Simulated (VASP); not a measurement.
# LiAl7 (F-43m) in VASP: a series of runs

The runs below take LiAl7 through single point, with PBE.

All numbers are computed with VASP 6.6.1; they aren't measurements. Logs are shortened: lines on timing, memory, paths and dates and some standing lists are left out, and cuts for length are marked.

## Step 1: The cell of the first run

It takes space group F-43m (No. 216, cubic). Conventional cell: a = 8.197 Å, b = 8.197 Å, c = 8.197 Å, α = 90.00°, β = 90.00°, γ = 90.00°. Li (site symmetry -43m) has 16 Al at 2.90 to 3.55 Å within 3.8 Å. Within 2.7 Å of Al (site symmetry 2mm) lie 1 Al at 2.06 Å. Within 2.7 Å of Al (site symmetry -43m) lie 6 Al at 2.06 Å.

The cell was generated, and may not be a known phase.

## Step 2: Single point, PBE

Input file INCAR:

```
SYSTEM = LiAl7
  ALGO = Normal
  EDIFF = 1E-6
  ENCUT = 750
  GGA = PE
  GGA_COMPAT = .False.
  ISIF = 2
  ISMEAR = 0
  LASPH = .True.
  LCHARG = .False.
  LREAL = .False.
  LWAVE = .False.
  NBANDS = 22
  NELM = 120
  PREC = Accurate
  SIGMA = 0.1
```

Input file KPOINTS:

```
k-points
0
Gamma
  4 4 4
  0 0 0
```

Input file POSCAR:

```
LiAl7
1.0
    0.0000000000      4.0983100200      4.0983100200
    4.0983100200      0.0000000000      4.0983100200
    4.0983100200      4.0983100200      0.0000000000
Li Al
1 7
Direct
    0.0000000000      0.0000000000      0.0000000000
    0.9990603600      0.5009396400      0.5009396400
    0.5009396400      0.9990603600      0.9990603600
    0.5009396400      0.9990603600      0.5009396400
    0.9990603600      0.5009396400      0.9990603600
    0.5009396400      0.5009396400      0.9990603600
    0.9990603600      0.9990603600      0.5009396400
    0.2500000000      0.2500000000      0.2500000000
```

Potentials or basis: VASP PAW PBE potentials, release 64 (Li_sv, Al).

The run is started by

```
$ cat potpaw_PBE.64/Li_sv/POTCAR potpaw_PBE.64/Al/POTCAR > POTCAR
$ mpirun -np 1 vasp_std > vasp.out
```

OUTCAR:

```text
SYSTEM = LiAl7
   EDIFF = 1E-6
   ENCUT = 750
   GGA = PE
   ISIF = 2
   ISMEAR = 0
   LASPH = .True.
   LREAL = .False.
   NELM = 120
   PREC = Accurate

 ion  position               nearest neighbor table
   1  0.000  0.000  0.000-   3 2.90   4 2.90   6 2.90   2 2.90   5 2.90   6 2.90   2 2.90   4 2.90
                             7 2.90   3 2.90   5 2.90   7 2.90
   2  0.999  0.501  0.501-   8 2.06   5 2.89   6 2.89   7 2.89   4 2.89   1 2.90   1 2.90   4 2.91
                             5 2.91   6 2.91   7 2.91
   3  0.501  0.999  0.999-   8 2.06   5 2.89   6 2.89   7 2.89   4 2.89   1 2.90   1 2.90   4 2.91
                             5 2.91   7 2.91   6 2.91
   4  0.501  0.999  0.501-   8 2.06   3 2.89   6 2.89   7 2.89   2 2.89   1 2.90   1 2.90   3 2.91
                             2 2.91   6 2.91   7 2.91
   5  0.999  0.501  0.999-   8 2.06   3 2.89   6 2.89   7 2.89   2 2.89   1 2.90   1 2.90   3 2.91
                             2 2.91   7 2.91   6 2.91
   6  0.501  0.501  0.999-   8 2.06   3 2.89   4 2.89   5 2.89   2 2.89   1 2.90   1 2.90   3 2.91
                             2 2.91   4 2.91   5 2.91
   7  0.999  0.999  0.501-   8 2.06   3 2.89   4 2.89   5 2.89   2 2.89   1 2.90   1 2.90   5 2.91
                             4 2.91   3 2.91   2 2.91
   8  0.250  0.250  0.250-   2 2.06   3 2.06   4 2.06   5 2.06   6 2.06   7 2.06

  LATTYP: Found a face centered cubic cell.
 ALAT       =     8.1966200400

  Lattice vectors:

 A1 = (   0.0000000000,   4.0983100200,   4.0983100200)
 A2 = (   4.0983100200,   0.0000000000,   4.0983100200)
 A3 = (   4.0983100200,   4.0983100200,   0.0000000000)

Analysis of symmetry for initial positions (statically):
=====================================================================
 Subroutine PRICEL returns:
 Original cell was already a primitive cell.

 Routine SETGRP: Setting up the symmetry group for a
 face centered cubic supercell.

 Subroutine GETGRP returns: Found 24 space group operations
 (whereof 24 operations were pure point group operations)
 out of a pool of 48 trial point group operations.

The static configuration has the point symmetry T_d .

Analysis of symmetry for dynamics (positions and initial velocities):
=====================================================================
 Subroutine PRICEL returns:
 Original cell was already a primitive cell.

 Routine SETGRP: Setting up the symmetry group for a
 face centered cubic supercell.

 Subroutine GETGRP returns: Found 24 space group operations
 (whereof 24 operations were pure point group operations)
 out of a pool of 48 trial point group operations.

The dynamic configuration has the point symmetry T_d .

 Subroutine INISYM returns: Found 24 space group operations
 (whereof 24 operations are pure point group operations),
 and found     1 'primitive' translations

----------------------------------------------------------------------------------------

                                     Primitive cell

  volume of cell :     137.6716

  direct lattice vectors                    reciprocal lattice vectors
     0.000000000  4.098310020  4.098310020    -0.122001507  0.122001507  0.122001507
     4.098310020  0.000000000  4.098310020     0.122001507 -0.122001507  0.122001507
     4.098310020  4.098310020  0.000000000     0.122001507  0.122001507 -0.122001507

  length of vectors
     5.795885613  5.795885613  5.795885613     0.211312809  0.211312809  0.211312809

  position of ions in fractional coordinates (direct lattice)
     0.000000000  0.000000000  0.000000000
     0.999060360  0.500939640  0.500939640
     0.500939640  0.999060360  0.999060360
     0.500939640  0.999060360  0.500939640
     0.999060360  0.500939640  0.999060360
     0.500939640  0.500939640  0.999060360
     0.999060360  0.999060360  0.500939640
     0.250000000  0.250000000  0.250000000

  ion indices of the primitive-cell ions
   primitive index   ion index
                 1           1
                 2           2
                 3           3
                 4           4
                 5           5
                 6           6
                 7           7
                 8           8

----------------------------------------------------------------------------------------

 KPOINTS: k-points

Automatic generation of k-mesh.
 Grid dimensions read from file:
 generate k-points for:    4    4    4

 Generating k-lattice:

  Cartesian coordinates                     Fractional coordinates (reciprocal lattice)
    -0.030500377  0.030500377  0.030500377     0.250000000  0.000000000  0.000000000
     0.030500377 -0.030500377  0.030500377     0.000000000  0.250000000  0.000000000
     0.030500377  0.030500377 -0.030500377     0.000000000  0.000000000  0.250000000

  Length of vectors
     0.052828202  0.052828202  0.052828202

  Shift w.r.t. Gamma in fractional coordinates (k-lattice)
     0.000000000  0.000000000  0.000000000

 Subroutine IBZKPT returns following result:
 ===========================================

 Found      8 irreducible k-points:

 Following reciprocal coordinates:
            Coordinates               Weight
  0.000000  0.000000  0.000000      1.000000
  0.250000  0.000000  0.000000      8.000000
  0.500000  0.000000  0.000000      4.000000
  0.250000  0.250000  0.000000      6.000000
  0.500000  0.250000  0.000000     24.000000
 -0.250000  0.250000  0.000000     12.000000
  0.500000  0.500000  0.000000      3.000000
 -0.250000  0.500000  0.250000      6.000000
   k-points           NKPTS =      8   k-points in BZ     NKDIM =      8   number of bands    NBANDS=     22
   number of dos      NEDOS =    301   number of ions     NIONS =      8
   total plane-waves  NPLWV = 157464
   dimension x,y,z NGX =    54 NGY =   54 NGZ =   54
   dimension x,y,z NGXF=   108 NGYF=  108 NGZF=  108
   ions per type =               1   7
   NGX,Y,Z   is equivalent  to a cutoff of  15.49, 15.49, 15.49 a.u.
   NGXF,Y,Z  is equivalent  to a cutoff of  30.98, 30.98, 30.98 a.u.
 SYSTEM =  LiAl7
   PREC   = accura    normal or accurate (medium, high low for compatibility)
   ISTART =      0    job   : 0-new  1-cont  2-samecut
   ICHARG =      2    charge: 1-file 2-atom 10-const
   ISPIN  =      1    spin polarized calculation?
   LNONCOLLINEAR =      F non collinear calculations
   LSORBIT =      F    spin-orbit coupling
   LASPH  =      T    aspherical Exc in radial PAW
   ENCUT  =  750.0 eV  55.12 Ry    7.42 a.u.  12.94 12.94 12.94*2*pi/ulx,y,z
   NELM   =    120;   NELMIN=  2; NELMDL= -5     # of ELM steps
   EDIFF  = 0.1E-05   stopping-criterion for ELM
   LREAL  =      F    real-space projection
   EDIFFG = 0.1E-04   stopping-criterion for IOM
   NSW    =      0    number of steps for IOM
   IBRION =     -1    ionic relax: 0-MD 1-quasi-New 2-CG
   NFREE  =      0    steps in history (QN), initial steepest desc. (CG)
   ISIF   =      2    stress and relaxation
   ISYM   =      2    0-nonsym 1-usesym 2-fastsym
   POTIM  = 0.5000    time-step for ionic-motion
   TEBEG  =    0.0;   TEEND  =   0.0 temperature during run
   PSTRESS=    0.0 pullay stress
   NELECT =      24.0000    total number of electrons
   NUPDOWN=      -1.0000    fix difference up-down
   EMIN   =  10.00;   EMAX   =-10.00  energy-range for DOS
   EFERMI =   0.00;   METHOD = LEGACY
   ISMEAR =     0;   SIGMA  =   0.10  broadening in eV -4-tet -1-fermi 0-gaus
   EFERMI_NEDOS =   21; number of points for ismear=-14 and -15
   IALGO  =     38    algorithm
   IMIX   =      4    mixing-type and parameters
     AMIX     =   0.40;   BMIX     =  1.00
     AMIX_MAG =   1.60;   BMIX_MAG =  1.00
  volume/ion in A,a.u.               =      17.21       116.13
  Fermi-wavevector in a.u.,A,eV,Ry     =   0.914528  1.728208 11.379394  0.836362
  Thomas-Fermi vector in A             =   2.039165
   LORBIT       =      0    0 simple, 1 ext, 2 COOP (PROOUT), +10 PAW based schemes
   GGA     = PE    functional components
   LHFCALC =     F    Hartree Fock is set to
   AEXX    =    0.0000 exact exchange contribution
   IVDW    =     0    specifies the selected vdW correction
   LEPSILON=     F    determine dielectric tensor
   LRPA    =     F    only Hartree local field effects (RPA)
 non-spin polarized calculation
 Gauss-broadening in eV      SIGMA  =   0.10
  energy-cutoff  :      750.00
  volume of cell :      137.67
 maximum number of plane-waves:      6442
 NGX is ok and might be reduce to    54

 number of electron      24.0000002 magnetization

 Free energy of the ion-electron system (eV)
  ---------------------------------------------------
  ext. energy  EPLUGINS =         0.00000000
  ---------------------------------------------------
  free energy    TOTEN  =       -18.32134494 eV

  energy without entropy =      -18.27303990  energy(sigma->0) =      -18.29719242

 E-fermi :   6.6799     XC(G=0):  -9.5301

 val. band max:        6.6784945576   @ k =   0.5000   0.5000   0.0000
 cond. band min:       6.6862791632   @ k =   0.5000   0.5000   0.0000
 fundamental gap:      0.0077846056
 Fermi energy:         6.6798987055

 k-point     1 :       0.0000    0.0000    0.0000
  band No.  band energies     occupation
      1     -39.7904      2.00000
      2      -4.5525      2.00000
      3       0.3934      2.00000
      4       0.9720      2.00000
      5       0.9720      2.00000
      6       0.9720      2.00000
[... 14 lines left out ...]
     21      12.2101      0.00000
     22      12.2101      0.00000

 k-point     2 :       0.2500    0.0000    0.0000
  band No.  band energies     occupation
      1     -39.7904      2.00000
      2      -4.2854      2.00000
      3      -0.9842      2.00000
      4       0.8533      2.00000
      5       0.8533      2.00000
      6       1.6704      2.00000
[... 14 lines left out ...]
     21      12.5041      0.00000
     22      12.5483      0.00000
[... 123 lines left out ...]
     21      10.5771      0.00000
     22      11.1507      0.00000

 k-point     8 :      -0.2500    0.5000    0.2500
  band No.  band energies     occupation
      1     -39.7904      2.00000
      2      -3.6857      2.00000
      3      -1.2561      2.00000
      4      -0.6380      2.00000
      5      -0.5486      2.00000
      6       1.6092      2.00000
[... 14 lines left out ...]
     21      10.2148      0.00000
     22      11.7862      0.00000

------------------------ aborting loop because EDIFF is reached ----------------------------------------

  FORCE on cell =-STRESS in cart. coord.  units (eV):
  Direction    XX          YY          ZZ          XY          YZ          ZX
  --------------------------------------------------------------------------------------
  -------------------------------------------------------------------------------------
  Total       21.6580205     21.6580205     21.6580205      0.0000000      0.0000000      0.0000000
  in kB      252.0489684    252.0489684    252.0489684      0.0000000      0.0000000      0.0000000
  external PRESSURE =     252.0489684 kB  Pullay stress =       0.0000000 kB

 VOLUME and BASIS-vectors are now :
 -----------------------------------------------------------------------------
  energy-cutoff  :      750.00
  volume of cell :      137.67
      direct lattice vectors                 reciprocal lattice vectors
     0.000000000  4.098310020  4.098310020    -0.122001507  0.122001507  0.122001507
     4.098310020  0.000000000  4.098310020     0.122001507 -0.122001507  0.122001507
     4.098310020  4.098310020  0.000000000     0.122001507  0.122001507 -0.122001507

 POSITION                                       TOTAL-FORCE (eV/Angst)
 -----------------------------------------------------------------------------------
      0.00000      0.00000      0.00000        -0.000000     -0.000000     -0.000000
      4.10601      6.14747      6.14747         6.217399      0.000000     -0.000000
      8.18892      6.14747      6.14747        -6.217399      0.000000     -0.000000
      6.14747      4.10601      6.14747         0.000000      6.217399     -0.000000
      6.14747      8.18892      6.14747         0.000000     -6.217399     -0.000000
      6.14747      6.14747      4.10601         0.000000      0.000000      6.217399
      6.14747      6.14747      8.18892         0.000000      0.000000     -6.217399
      2.04916      2.04916      2.04916        -0.000000     -0.000000     -0.000000
 -----------------------------------------------------------------------------------
    total drift:                                0.000000      0.000000      0.000000

  FREE ENERGIE OF THE ION-ELECTRON SYSTEM (eV)
  ---------------------------------------------------
  free  energy   TOTEN  =       -18.3213449375 eV

  energy  without entropy=      -18.2730398962  energy(sigma->0) =      -18.29719242
```

Wall time 66 s (1 thread of Intel Xeon (Emerald Rapids), shared host); peak memory 0.38 GiB.

Results:

* Free energy: -18.3213 eV
* Pressure: 25.2 GPa
* Largest force: 6.217 eV/Å
* Band gap on the k mesh: zero (bands 12 and 13 overlap by 1.56 eV)

Forces in eV/Å, atoms in the order of the input:
```
Li   0.000  0.000  0.000
Al   6.217  0.000  0.000
Al  -6.217  0.000  0.000
Al   0.000  6.217  0.000
Al   0.000 -6.217  0.000
Al   0.000  0.000  6.217
Al   0.000  0.000 -6.217
Al   0.000  0.000  0.000
```

Caveat: the cell stands under pressure; forces of over 1 eV/Å act on the atoms, so gaps and moduli don't describe the material at rest.

[end of part 1 of 2]

The gap in the log of VASP goes by the Fermi energy; the results here count the filled bands.